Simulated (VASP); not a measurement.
Write the native input for VASP 6.6.1 that does the following.

```yaml
Task: single point
Functional: PBE
Potentials_or_basis: VASP PAW PBE potentials, release 64 (W_sv)
Cutoff: 500 eV
k_mesh: 18 × 18 × 18
Occupations: gaussian, width 0.1 eV
Spin: no spin polarisation
Dipole_correction: no
Further_INCAR_settings: ALGO = Normal; EDIFF = 1e-06; NBANDS = 13
```

The structure of W lies in POSCAR:

```
W
1.0
   -1.5918580602      1.5918580602      1.5918580602
    1.5918580602     -1.5918580602      1.5918580602
    1.5918580602      1.5918580602     -1.5918580602
W
1
Direct
    0.0000000000      0.0000000000      0.0000000000
```

The input as run:

INCAR

```
SYSTEM = W
PREC     = Accurate       ! precision mode
ENCUT    = 500            ! plane-wave cutoff, eV
EDIFF    = 1E-6           ! SCF threshold, eV
ISMEAR   = 0              ! smearing method
SIGMA    = 0.1            ! smearing width, eV
LREAL    = .FALSE.        ! projectors in reciprocal space
LASPH    = .TRUE.         ! aspherical terms in the spheres
NELM     = 120            ! most SCF steps
ALGO     = Normal         ! electronic algorithm
ISIF     = 2              ! what is computed and relaxed
LWAVE    = .FALSE.        ! write WAVECAR
LCHARG   = .TRUE.         ! write CHGCAR
GGA      = PE             ! functional
LELF     = .TRUE.         ! ELF
LVHAR    = .TRUE.       
NBANDS   = 13             ! bands
GGA_COMPAT= .FALSE.
```

KPOINTS

```
regular mesh
0
G
  18 18 18
  0 0 0
```

Potentials or basis: VASP PAW PBE potentials, release 64 (W_sv).

Run with:

```console
$ cat potpaw_PBE.64/W_sv/POTCAR > POTCAR
$ mpirun -np 1 vasp_std > vasp.out
```

Results of the run:

```json
{
  "Pressure": "0.4 GPa",
  "Band gap on the k mesh": "zero (bands 7 and 8 overlap by 6.24 eV)"
}
```

Caveat: spin-orbit coupling is left out, which moves the levels of the heavy elements.

It took 23 s on 1 thread of Intel(R) Xeon(R) Processor (Emerald Rapids), on a shared host, peak memory 0.15 GiB.
